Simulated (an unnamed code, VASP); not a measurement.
**One calculation of InP, two programs**

The input INCAR:

```
ALGO     = Normal         # electronic algorithm
EDIFF    = 1E-6           # SCF threshold, eV
ENCUT    = 500            # plane-wave cutoff, eV
GGA      = CA             # functional
GGA_COMPAT= False        
ISIF     = 2              # what is computed and relaxed
ISMEAR   = 0              # smearing method
LASPH    = True           # aspherical terms in the spheres
LCHARG   = False          # write CHGCAR
LREAL    = False          # projectors in reciprocal space
LWAVE    = False          # write WAVECAR
NBANDS   = 16             # bands
NELM     = 120            # most SCF steps
PREC     = Accurate       # precision mode
SIGMA    = 0.01           # smearing width, eV
```

File KPOINTS:

```
k-points
0
Gamma
  8 8 8
```

The input POSCAR:

```
InP
1.0
    0.0000000000      2.9136593883      2.8990910914
    2.9136593883      0.0000000000      2.8990910914
    2.9136593883      2.9136593883      0.0000000000
In P
1 1
Direct
    0.0000000000      0.0000000000      0.0000000000
    0.7500000000      0.7500000000      0.7500000000
```

Input for the unnamed code:

```yaml
crystal:
  lattice:
    - [0.0, 2.91365938834, 2.8990910914]
    - [2.91365938834, 0.0, 2.8990910914]
    - [2.91365938834, 2.91365938834, 0.0]
  atoms:
    - { symbol: In, position: [0.0, 0.0, 0.0] }
    - { symbol: P, position: [0.75, 0.75, 0.75] }
kpoints:
  mp_grid: { grid: [8, 8, 8] }
scf:
  occupations: { method: fixed }
  convergence: { dr2_threshold: 1.0e-10 }
hamiltonian:
  xc: lda
  pseudopotentials: { kind: all_electron, lapw: { basis_error: 0.0005 } }
output:
  forces: true
  stress: true
  eigenstates:
    kpoints:
      - [0.0, 0.0, 0.0]
      - [0.0, -0.5, 0.0]
      - [-0.5, 0.0, 0.0]
      - [0.0, 0.0, -0.5]
      - [-0.5, -0.5, -0.5]
      - [0.5, 0.5, 0.0]
      - [0.5, 0.0, 0.5]
      - [0.0, 0.5, 0.5]
  eigenvalues: true
```

Change from the starting cell: z stretched by -0.5 %, x and y held.

Alike in both runs: task single point; functional LDA; k mesh 8 × 8 × 8; no spin polarisation.

```csv
,VASP,unnamed code
version,VASP 6.6.1,unnamed code
potentials or method,"VASP PAW LDA potentials, release 64 (In_d, P), cutoff 500 eV","all-electron LAPW, scalar-relativistic"
occupations,"gaussian, width 0.01 eV",fixed
```

```csv
,VASP,unnamed code,unnamed code less VASP
gap on the k mesh at the Fermi level (eV),0.61,0.58,-0.031
pressure (GPa),0.4,0.3,-0.02
"traceless stress, the component that is largest in VASP (GPa)",0.14,0.15,0.000
```

LDA's correlation is that of Perdew and Zunger in VASP and of Perdew and Wang (1992) in the unnamed code. The unnamed code ran all-electron here, and VASP with PAW potentials.

Cost of the runs:

- unnamed code: 27 s of wall time on 1 thread of an Arm Neoverse V2, started by `dft run input.yaml --threads 1 --pin off --max-ram 3072MiB --backend cpu --events-out ev --progress --plain --runs-dir out`.

Each time is that of a single run on a host shared with other jobs, which can slow it. A run may also have computed things that aren't shown. The unnamed code was a development build. These times show the scale of the cost.
